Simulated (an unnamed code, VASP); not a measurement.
ScCu2: VASP beside the unnamed code

Contents of INCAR:

```
PREC = Accurate
ENCUT = 520
EDIFF = 1E-6
ISMEAR = -1
SIGMA = 0.05
LREAL = False
LASPH = True
NELM = 60
ALGO = Normal
ISIF = 2
LWAVE = False
LCHARG = True
GGA = CA
LELF = True
LVHAR = True
NBANDS = 24
```

Contents of KPOINTS:

```
regular mesh
0
Gamma
  17 17 17
```

The input POSCAR:

```
ScCu2
1.0
   -1.6067629908      1.6067629908      4.0552160550
    1.6067629908     -1.6067629908      4.0552160550
    1.6067629908      1.6067629908     -4.0552160550
Sc Cu
1 2
Direct
    0.0000000000      0.0000000000      0.0000000000
    0.6741709561      0.6741709561      0.0000000000
    0.3258290439      0.3258290439      0.0000000000
```

Input for the unnamed code:

```yaml
crystal:
  lattice:
    - [-1.6067629908, 1.6067629908, 4.055216055]
    - [1.6067629908, -1.6067629908, 4.055216055]
    - [1.6067629908, 1.6067629908, -4.055216055]
  atoms:
    - { symbol: Sc, position: [0.0, 0.0, 0.0] }
    - { symbol: Cu, position: [0.6741709561, 0.6741709561, 0.0] }
    - { symbol: Cu, position: [0.3258290439, 0.3258290439, 0.0] }
kpoints:
  mp_grid: { grid: [17, 17, 17] }
scf:
  occupations: { method: fermi_dirac, width: 0.05 }
hamiltonian:
  xc: lda
  pseudopotentials: { kind: all_electron, lapw: { basis_error: 0.0005 } }
output:
  forces: true
  stress: true
  eigenvalues: true
```

Alike in both runs: task single point; functional LDA; k mesh 17 × 17 × 17; occupations fermi-dirac, width 0.05 eV; no spin polarisation.

```csv
,VASP,unnamed code
version,VASP 6.6.1,unnamed code
potentials or method,"VASP PAW LDA potentials, release 64 (Sc_sv, Cu), cutoff 520 eV","all-electron LAPW, scalar-relativistic"
```

|  | VASP | unnamed code | unnamed code less VASP |
| --- | --- | --- | --- |
| pressure (GPa) | 0.7 | 0.0 | -0.67 |
| traceless stress, the component that is largest in VASP (GPa) | 0.13 | 0.03 | -0.103 |
| rms of the force components (eV/Å) | 0.003 | 0.001 | -0.0027 |

LDA's correlation is that of Perdew and Zunger in VASP and of Perdew and Wang (1992) in the unnamed code. Atom by atom the forces differ by 0.003 eV/Å (rms over components). The unnamed code ran all-electron here, and VASP with PAW potentials.

Run times:

|  | VASP | unnamed code |
| --- | --- | --- |
| wall time | not given | 110 s |
| run on | 1 core | 2 threads |
| processor | AMD EPYC 9R45 (Zen 5) | Intel Xeon Platinum 8259CL (Skylake/Cascade Lake) |
| launch command | `mpirun -np 1 vasp_std > vasp.out` | `dft run input.yaml --threads 2 --pin off --max-ram 5120MiB --backend cpu --events-out ev --progress --plain --runs-dir out` |

Each time is that of a single run on a host shared with other jobs, which can slow it. A time includes anything else that the run computed. The unnamed code was a development build.
